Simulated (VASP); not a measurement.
# BAs (F-43m) in VASP: further runs

The runs below take BAs through vibrations by perturbation theory, elastic constants, with LDA.

All numbers are computed with VASP 6.6.1; they aren't measurements. Logs are shortened: lines on timing, memory, paths and dates and some standing lists are left out, and cuts for length are marked.

## 1. The cell of the first run

The structure is cubic, space group F-43m (No. 216). Conventional cell: a = 4.732 Å, b = 4.732 Å, c = 4.732 Å, α = 90.00°, β = 90.00°, γ = 90.00°. Within 2.7 Å of B (site symmetry -43m) lie 4 As at 2.05 Å. Within 2.7 Å of As (site symmetry -43m) lie 4 B at 2.05 Å.

## 2. Vibrations by perturbation theory, LDA

Input file INCAR:

```
SYSTEM = BAs
ALGO = Normal
EDIFF = 1E-8
ENCUT = 520
GGA = CA
IBRION = 8
ISIF = 2
ISMEAR = 0
LASPH = .TRUE.
LCHARG = .FALSE.
LEPSILON = .TRUE.
LREAL = .FALSE.
LWAVE = .FALSE.
NELM = 80
NSW = 1
PREC = Accurate
SIGMA = 0.01
```

Input file KPOINTS:

```
k-points
0
G
  10 10 10
  0 0 0
```

Input file POSCAR:

```
BAs
1.0
    0.0000000000      2.3660397158      2.3660397158
    2.3660397158      0.0000000000      2.3660397158
    2.3660397158      2.3660397158      0.0000000000
B As
1 1
Direct
    0.0000000000      0.0000000000      0.0000000000
    0.7500000000      0.7500000000      0.7500000000
```

Potentials or basis: VASP PAW LDA potentials, release 64 (B, As).

Run with:

```console
> cat potpaw_LDA.64/B/POTCAR potpaw_LDA.64/As/POTCAR > POTCAR
> mpirun -np 1 vasp_std > vasp.out
```

OUTCAR:

```text
SYSTEM = BAs
   EDIFF = 1E-8
   ENCUT = 520
   GGA = CA
   IBRION = 8
   ISIF = 2
   ISMEAR = 0
   LASPH = .TRUE.
   LEPSILON = .TRUE.
   LREAL = .FALSE.
   NELM = 80
   NSW = 1
   PREC = Accurate

 ion  position               nearest neighbor table
   1  0.000  0.000  0.000-   2 2.05   2 2.05   2 2.05   2 2.05
   2  0.750  0.750  0.750-   1 2.05   1 2.05   1 2.05   1 2.05

  LATTYP: Found a face centered cubic cell.
 ALAT       =     4.7320794316

  Lattice vectors:

 A1 = (   0.0000000000,   2.3660397158,   2.3660397158)
 A2 = (   2.3660397158,   0.0000000000,   2.3660397158)
 A3 = (   2.3660397158,   2.3660397158,   0.0000000000)

Analysis of symmetry for initial positions (statically):
=====================================================================
 Subroutine PRICEL returns:
 Original cell was already a primitive cell.

 Routine SETGRP: Setting up the symmetry group for a
 face centered cubic supercell.

 Subroutine GETGRP returns: Found 24 space group operations
 (whereof 24 operations were pure point group operations)
 out of a pool of 48 trial point group operations.

The static configuration has the point symmetry T_d .

Analysis of symmetry for dynamics (positions and initial velocities):
=====================================================================
 Subroutine PRICEL returns:
 Original cell was already a primitive cell.

 Routine SETGRP: Setting up the symmetry group for a
 face centered cubic supercell.

 Subroutine GETGRP returns: Found 24 space group operations
 (whereof 24 operations were pure point group operations)
 out of a pool of 48 trial point group operations.

The dynamic configuration has the point symmetry T_d .

 Subroutine INISYM returns: Found 24 space group operations
 (whereof 24 operations are pure point group operations),
 and found     1 'primitive' translations

----------------------------------------------------------------------------------------

                                     Primitive cell

  volume of cell :      26.4909

  direct lattice vectors                    reciprocal lattice vectors
     0.000000000  2.366039716  2.366039716    -0.211323587  0.211323587  0.211323587
     2.366039716  0.000000000  2.366039716     0.211323587 -0.211323587  0.211323587
     2.366039716  2.366039716  0.000000000     0.211323587  0.211323587 -0.211323587

  length of vectors
     3.346085455  3.346085455  3.346085455     0.366023190  0.366023190  0.366023190

  position of ions in fractional coordinates (direct lattice)
     0.000000000  0.000000000  0.000000000
     0.750000000  0.750000000  0.750000000

  ion indices of the primitive-cell ions
   primitive index   ion index
                 1           1
                 2           2

----------------------------------------------------------------------------------------

 KPOINTS: k-points

Automatic generation of k-mesh.
 Grid dimensions read from file:
 generate k-points for:   10   10   10

 Generating k-lattice:

  Cartesian coordinates                     Fractional coordinates (reciprocal lattice)
[... 414 lines left out ...]
  ---------------------------------------------------
  ---------------------------------------------------
  free energy    TOTEN  =        -0.67954713 eV

  energy without entropy =       -0.67954713

------------------------ aborting loop because EDIFF is reached ----------------------------------------

--------------------------------------- Ionic step        2  -------------------------------------------

------------------------ aborting loop because EDIFF is reached ----------------------------------------

--------------------------------------- Ionic step        3  -------------------------------------------

------------------------ aborting loop because EDIFF is reached ----------------------------------------

 PIEZOELECTRIC TENSOR FIELD DIRECTION 3  (e Angst)
 -----------------------------------------------------------------------------
    -0.00042 -0.20410  0.00000           ( -0.00000 -0.10146  0.00000)
    -0.20410 -0.00042  0.00000           ( -0.10146 -0.00000  0.00000)
     0.00000  0.00000  0.00001           (  0.00000  0.00000 -0.00000)

 PIEZOELECTRIC TENSOR FIELD DIRECTION 3  (C/m^2)
 -----------------------------------------------------------------------------
    -0.00025 -0.12344  0.00000
    -0.12344 -0.00025  0.00000
     0.00000  0.00000  0.00000

--------------------------------------- Ionic step        4  -------------------------------------------

------------------------ aborting loop because EDIFF is reached ----------------------------------------

[... ionic steps 5 to 6 ...]

--------------------------------------- Ionic step        7  -------------------------------------------

 Free energy of the ion-electron system (eV)
  ---------------------------------------------------
  ---------------------------------------------------
  free energy    TOTEN  =        -0.03767572 eV

  energy without entropy =       -0.03767572

------------------------ aborting loop because EDIFF is reached ----------------------------------------

 INTERNAL STRAIN TENSOR  FOR ION    2  DIRECTION 1   (eV/Angst):
 -----------------------------------------------------------------------------
    -0.00874  0.00000  0.00000
     0.00000  0.00661  7.58099
     0.00000  7.58099  0.00661

 MACROSCOPIC STATIC DIELECTRIC TENSOR (including local field effects in DFT)
 ------------------------------------------------------
           9.731430     0.000000    -0.000000
           0.000000     9.731430    -0.000000
           0.000000     0.000000     9.731430
 ------------------------------------------------------

 PIEZOELECTRIC TENSOR (including local field effects)  for field in x, y, z        (e  Angst)
          XX          YY          ZZ          XY          YZ          ZX
  --------------------------------------------------------------------------------
  x    -0.00000    -0.00000     0.00000     0.00000    -0.19840     0.00000
  y    -0.00000    -0.00000     0.00000     0.00000     0.00000    -0.19840
  z    -0.00000    -0.00000    -0.00000    -0.19840     0.00000     0.00000

 PIEZOELECTRIC TENSOR (including local field effects)  for field in x, y, z        (C/m^2)
          XX          YY          ZZ          XY          YZ          ZX
  --------------------------------------------------------------------------------
  x    -0.00000    -0.00000     0.00000     0.00000    -0.11999     0.00000
  y    -0.00000    -0.00000     0.00000     0.00000     0.00000    -0.11999
  z    -0.00000    -0.00000    -0.00000    -0.11999     0.00000     0.00000

 BORN EFFECTIVE CHARGES (including local field effects) (in |e|, cummulative output)
 ---------------------------------------------------------------------------------
 ion    1
    1    -0.57696     0.00000     0.00000
    2     0.00000    -0.57696     0.00000
    3     0.00000     0.00000    -0.57696
 ion    2
    1     0.57696     0.00000    -0.00000
    2     0.00000     0.57696     0.00000
    3     0.00000     0.00000     0.57696

 INTERNAL STRAIN TENSOR FOR ION    2 for displacements in x,y,z  (eV/Angst):
          X           Y           Z          XY          YZ          ZX
  --------------------------------------------------------------------------------
  x    -0.00000     0.00000     0.00000     0.00000     7.58099     0.00000
  y     0.00000     0.00000     0.00000     0.00000     0.00000     7.58099
  z     0.00000     0.00000    -0.00000     7.58099     0.00000     0.00000

 SECOND DERIVATIVES (NOT SYMMETRIZED)
 ------------------------------------
               1X          1Y          1Z          2X          2Y          2Z
  1X   -17.265989    0.000000    0.000000   17.265989    0.000000    0.000000
  1Y     0.000000  -17.265989    0.000000    0.000000   17.265989    0.000000
  1Z     0.000000    0.000000  -17.265989    0.000000    0.000000   17.265989
  2X    17.263249    0.000000    0.000000  -17.263249    0.000000    0.000000
  2Y     0.000000   17.263249    0.000000    0.000000  -17.263249    0.000000
  2Z     0.000000    0.000000   17.263249    0.000000    0.000000  -17.263249

 Eigenvectors and eigenvalues of the dynamical matrix
 ----------------------------------------------------

   1 f  =   21.133845 THz   132.787862 2PiTHz  704.949178 cm-1    87.402519 meV
             X         Y         Z           dx          dy          dz
      0.000000  0.000000  0.000000     0.934835    0.000000    0.000000
      3.549060  3.549060  3.549060    -0.355082    0.000000    0.000000
[... 21 lines left out ...]
   6 f/i=    0.000557 THz     0.003499 2PiTHz    0.018574 cm-1     0.002303 meV
             X         Y         Z           dx          dy          dz
      0.000000  0.000000  0.000000     0.297666    0.073397   -0.179140
      3.549060  3.549060  3.549060     0.783674    0.193235   -0.471628

--------------------------------------------------------------------------------------------------------

 MACROSCOPIC STATIC DIELECTRIC TENSOR IONIC CONTRIBUTION
 ------------------------------------------------------
           0.131707     0.000000    -0.000000
           0.000000     0.131707     0.000000
          -0.000000     0.000000     0.131707
 ------------------------------------------------------

 ELASTIC MODULI CONTR FROM IONIC RELAXATION (kBar)
 Direction    XX          YY          ZZ          XY          YZ          ZX
 --------------------------------------------------------------------------------
 XX          -0.0000      0.0000     -0.0000      0.0000      0.0000      0.0000
 YY           0.0000     -0.0000      0.0000      0.0000      0.0000     -0.0000
 ZZ          -0.0000      0.0000     -0.0000      0.0000      0.0000      0.0000
 XY           0.0000      0.0000      0.0000   -211.5495      0.0000      0.0000
 YZ           0.0000      0.0000      0.0000      0.0000   -211.5495      0.0000
 ZX           0.0000     -0.0000      0.0000      0.0000      0.0000   -211.5495
 --------------------------------------------------------------------------------

 PIEZOELECTRIC TENSOR IONIC CONTR  for field in x, y, z        (C/m^2)
          XX          YY          ZZ          XY          YZ          ZX
  --------------------------------------------------------------------------------
  x    -0.00000    -0.00000    -0.00000    -0.00000     0.15707     0.00000
  y    -0.00000     0.00000    -0.00000     0.00000     0.00000     0.15707
  z    -0.00000    -0.00000    -0.00000     0.15707     0.00000     0.00000
```

It took 6.3 min on 1 thread of Intel Xeon Platinum 8488C (Sapphire Rapids), shared host; peak memory 0.23 GiB.

What came out:

```
Electronic dielectric tensor (diagonal)                 : 9.73
Born charges (mean of the diagonal)                     : B -0.58; As +0.58 e
Highest phonon frequency at Γ, LO-TO splitting left out : 705 cm⁻¹
```

Phonon frequencies in cm⁻¹ (negative: imaginary):
```tsv
q point	frequencies
(0.000, 0.000, 0.000)	0 0 0 705 705 705
```

Electronic dielectric tensor:
```
9.73 0.00 0.00
0.00 9.73 0.00
0.00 0.00 9.73
```

Born effective charge tensors (e):
atom 1, B
```
-0.58  0.00  0.00
 0.00 -0.58  0.00
 0.00  0.00 -0.58
```
atom 2, As
```
0.58 0.00 0.00
0.00 0.58 0.00
0.00 0.00 0.58
```

## 3. Vibrations by perturbation theory, LDA (13.51 Å³/atom)

This run uses another cell than the first one, of 13.51 Å³/atom.

Input file INCAR:

```
PREC = Accurate ; ENCUT = 520
EDIFF = 1E-8 ; ISMEAR = 0
SIGMA = 0.01 ; LREAL = F
LASPH = T ; NELM = 80
ALGO = Normal ; ISIF = 2
LWAVE = F ; LCHARG = F
NBANDS = 11 ; IBRION = 8
NSW = 1 ; LEPSILON = T
```

Input file KPOINTS:

```
Automatic mesh
0
Gamma
  10 10 10
```

Input file POSCAR:

```
BAs
1.0
    0.0000000000      2.3817093096      2.3817093096
    2.3817093096      0.0000000000      2.3817093096
    2.3817093096      2.3817093096      0.0000000000
B As
1 1
Direct
    0.0000000000      0.0000000000      0.0000000000
    0.7500000000      0.7500000000      0.7500000000
```

Potentials or basis: VASP PAW LDA potentials, release 64 (B, As).

Run with:

```console
> cat potpaw_LDA.64/B/POTCAR potpaw_LDA.64/As/POTCAR > POTCAR
> mpirun -np 1 vasp_std > vasp.out
```

OUTCAR:

```text
PREC = Accurate
   ENCUT = 520
   EDIFF = 1E-8
   ISMEAR = 0
   LREAL = F
   LASPH = T
   NELM = 80
   ISIF = 2
   IBRION = 8
   NSW = 1
   LEPSILON = T

 ion  position               nearest neighbor table
   1  0.000  0.000  0.000-   2 2.06   2 2.06   2 2.06   2 2.06
   2  0.750  0.750  0.750-   1 2.06   1 2.06   1 2.06   1 2.06

  LATTYP: Found a face centered cubic cell.
 ALAT       =     4.7634186192
[... 664 lines left out ...]
      0.000000  0.000000  0.000000    -0.894673    0.267958    0.041010
      3.572564  3.572564  3.572564     0.339817   -0.101777   -0.015577
[... 21 lines left out ...]
   6 f/i=    0.000743 THz     0.004666 2PiTHz    0.024773 cm-1     0.003071 meV
             X         Y         Z           dx          dy          dz
      0.000000  0.000000  0.000000    -0.097145   -0.338389    0.046177
      3.572564  3.572564  3.572564    -0.255765   -0.890913    0.121576

--------------------------------------------------------------------------------------------------------

 MACROSCOPIC STATIC DIELECTRIC TENSOR IONIC CONTRIBUTION
 ------------------------------------------------------
           0.108524     0.000000     0.000000
           0.000000     0.108524     0.000000
           0.000000     0.000000     0.108524
 ------------------------------------------------------

 ELASTIC MODULI CONTR FROM IONIC RELAXATION (kBar)
 Direction    XX          YY          ZZ          XY          YZ          ZX
 --------------------------------------------------------------------------------
 XX          -0.0000      0.0000      0.0000      0.0000      0.0000      0.0000
 YY           0.0000     -0.0000      0.0000      0.0000      0.0000      0.0000
 ZZ           0.0000      0.0000     -0.0000      0.0000      0.0000      0.0000
 XY           0.0000      0.0000      0.0000   -171.2528      0.0000      0.0000
 YZ           0.0000      0.0000      0.0000      0.0000   -171.2528      0.0000
 ZX           0.0000      0.0000      0.0000      0.0000      0.0000   -171.2528
 --------------------------------------------------------------------------------

 PIEZOELECTRIC TENSOR IONIC CONTR  for field in x, y, z        (C/m^2)
          XX          YY          ZZ          XY          YZ          ZX
  --------------------------------------------------------------------------------
  x    -0.00000     0.00000     0.00000     0.00000     0.12828     0.00000
  y    -0.00000    -0.00000    -0.00000     0.00000     0.00000     0.12828
  z     0.00000     0.00000    -0.00000     0.12828     0.00000     0.00000
```

OSZICAR:

```text
N       E                     dE             d eps       ncg     rms          rms(c)
DAV:   1     0.106362078855E+02    0.10636E+02   -0.38010E+03  1034   0.645E+02
DAV:   2    -0.129274715496E+02   -0.23564E+02   -0.22435E+02  1387   0.106E+02
[... 134 lines left out ...]
RMM:   4    -0.378059429399E-01   -0.21714E-04   -0.20191E-04  6361   0.270E-02    0.314E-03
RMM:   5    -0.377856908956E-01    0.20252E-04   -0.23229E-05  6620   0.223E-03    0.810E-04
RMM:   6    -0.377804866832E-01    0.52042E-05   -0.20998E-06  6625   0.409E-04    0.137E-04
RMM:   7    -0.377794288837E-01    0.10578E-05    0.20502E-08  6728   0.815E-05    0.394E-05
RMM:   8    -0.377793876330E-01    0.41251E-07    0.30537E-09  6380   0.154E-05    0.157E-05
RMM:   9    -0.377794378593E-01   -0.50226E-07   -0.42153E-08  6856   0.560E-06    0.618E-07
RMM:  10    -0.377794361943E-01    0.16650E-08   -0.69189E-10  4383   0.555E-07    0.249E-07
 Linear response finished
```

It took 5.9 min on 1 thread of Intel Xeon Platinum 8488C (Sapphire Rapids), shared host; peak memory 0.26 GiB.

What came out:

* Electronic dielectric tensor (diagonal): 9.81
* Born charges (mean of the diagonal): B -0.52; As +0.52 e
* Highest phonon frequency at Γ, LO-TO splitting left out: 691 cm⁻¹

Phonon frequencies in cm⁻¹ (negative: imaginary):
| q point | frequencies |
| --- | --- |
| (0.000, 0.000, 0.000) | 0 0 0 691 691 691 |

Electronic dielectric tensor:
```
9.81 0.00 0.00
0.00 9.81 0.00
0.00 0.00 9.81
```

Born effective charge tensors (e):
atom 1, B
```
-0.52  0.00  0.00
 0.00 -0.52  0.00
 0.00  0.00 -0.52
```
atom 2, As
```
0.52 0.00 0.00
0.00 0.52 0.00
0.00 0.00 0.52
```

Caveat: the cell stands under pressure or tension, which shifts response properties.

## 4. Elastic constants, LDA

This run uses another cell than the first one, of 11.77 Å³/atom.

Input file INCAR:

```
SYSTEM = BAs
PREC = Accurate
ENCUT = 600
EDIFF = 1E-8
ISMEAR = 0
SIGMA = 0.01
LREAL = .FALSE.
LASPH = .TRUE.
NELM = 80
ALGO = Normal
ISIF = 3
LWAVE = .FALSE.
LCHARG = .FALSE.
GGA = CA
IBRION = 6
NFREE = 2
POTIM = 0.015
NSW = 1
```

Input file KPOINTS:

```
Automatic mesh
0
G
  10 10 10
  0 0 0
```

Input file POSCAR:

```
BAs
1.0
    0.0000000000      2.2748372359      2.2748372359
    2.2748372359      0.0000000000      2.2748372359
    2.2748372359      2.2748372359      0.0000000000
B As
1 1
Direct
    0.0000000000      0.0000000000      0.0000000000
    0.7500000000      0.7500000000      0.7500000000
```

Run with:

```console
> cat potpaw_LDA.64/B/POTCAR potpaw_LDA.64/As/POTCAR > POTCAR
> mpirun -np 1 vasp_std > vasp.out
```

Wall time 9.3 min (1 thread of Intel Xeon Platinum 8488C (Sapphire Rapids), shared host); peak memory 0.26 GiB.

The run converged. Its results:

| Quantity | Value |
| --- | --- |
| Elastic constants C11, C12, C44 | 391, 160, 189 GPa |
| Voigt bulk modulus | 237 GPa |
| Highest phonon frequency at Γ, LO-TO splitting left out | 793 cm⁻¹ |

Phonon frequencies in cm⁻¹ (negative: imaginary):
| q point | frequencies |
| --- | --- |
| (0.000, 0.000, 0.000) | 0 0 0 793 793 793 |

Elastic tensor in Voigt notation (GPa, in the Cartesian axes of the cell as first typed):
```
391 160 160   0   0   0
160 391 160   0   0   0
160 160 391   0   0   0
  0   0   0 189   0   0
  0   0   0   0 189   0
  0   0   0   0   0 189
```

Clamped-ion elastic tensor (GPa):
```
391 160 160   0   0   0
160 391 160   0   0   0
160 160 391   0   0   0
  0   0   0 249   0   0
  0   0   0   0 249   0
  0   0   0   0   0 249
```

Note on the elastic constants: the cell is under a pressure of 23.6 GPa, the mean of the first three numbers on the first "in kB" line of OUTCAR. By convention, VASP's IBRION = 6 tables give the curvature of the energy in logarithmic strain, while the moduli and stability follow from the slopes of stress against strain. In a stressed cell the two differ by the pressure in the nine constants of the upper-left block (C11, C12, …, C33). So 23.6 GPa was added to those nine, and the others, such as C44, are unchanged. That makes C11 391 GPa in place of 368, and the Voigt bulk modulus 237 GPa in place of 214.

Caveat: the cell is under stress, which shifts elastic constants.

## 5. Elastic constants, LDA

This run uses another cell than the first one, of 12.41 Å³/atom.

Input file INCAR:

```
PREC     = Accurate       # precision mode
ENCUT    = 600            # plane-wave cutoff, eV
EDIFF    = 1E-8           # SCF threshold, eV
ISMEAR   = 0              # smearing method
SIGMA    = 0.01           # smearing width, eV
LREAL    = False          # projectors in reciprocal space
LASPH    = True           # aspherical terms in the spheres
NELM     = 100            # most SCF steps
ALGO     = Normal         # electronic algorithm
ISIF     = 3              # what is computed and relaxed
LWAVE    = False          # write WAVECAR
LCHARG   = False          # write CHGCAR
GGA      = CA             # functional
IBRION   = 6              # ionic algorithm
NFREE    = 2            
POTIM    = 0.015          # step
NSW      = 1              # ionic steps
```

Input file KPOINTS:

```
Automatic mesh
0
Gamma
  10 10 10
```

Input file POSCAR:

```
BAs
1.0
    0.0000000000      2.3149752883      2.3149752883
    2.3149752883      0.0000000000      2.3149752883
    2.3149752883      2.3149752883      0.0000000000
B As
1 1
Direct
    0.0000000000      0.0000000000      0.0000000000
    0.7500000000      0.7500000000      0.7500000000
```

Run with:

```console
> cat potpaw_LDA.64/B/POTCAR potpaw_LDA.64/As/POTCAR > POTCAR
> mpirun -np 1 vasp_std > vasp.out
```

It took 9.8 min on 1 thread of Intel Xeon Platinum 8488C (Sapphire Rapids), shared host; peak memory 0.27 GiB.

The run converged. Its results:

* Elastic constants C11, C12, C44: 345, 121, 175 GPa
* Voigt bulk modulus: 196 GPa
* Highest phonon frequency at Γ, LO-TO splitting left out: 753 cm⁻¹

Phonon frequencies in cm⁻¹ (negative: imaginary):
```
              q point        frequencies
(0.000, 0.000, 0.000)  0 0 0 753 753 753
```

Elastic tensor in Voigt notation (GPa, in the Cartesian axes of the cell as first typed):
```
345 121 121   0   0   0
121 345 121   0   0   0
121 121 345   0   0   0
  0   0   0 175   0   0
  0   0   0   0 175   0
  0   0   0   0   0 175
```

Clamped-ion elastic tensor (GPa):
```
345 121 121   0   0   0
121 345 121   0   0   0
121 121 345   0   0   0
  0   0   0 216   0   0
  0   0   0   0 216   0
  0   0   0   0   0 216
```

Note on the elastic constants: here the cell is under a pressure of 12.3 GPa, so 12.3 GPa was added to the nine constants of the upper-left block (C11, C12, …, C33). That makes C11 345 GPa in place of 332, and the Voigt bulk modulus 196 GPa in place of 183.

Caveat: the cell is under stress, which shifts elastic constants.
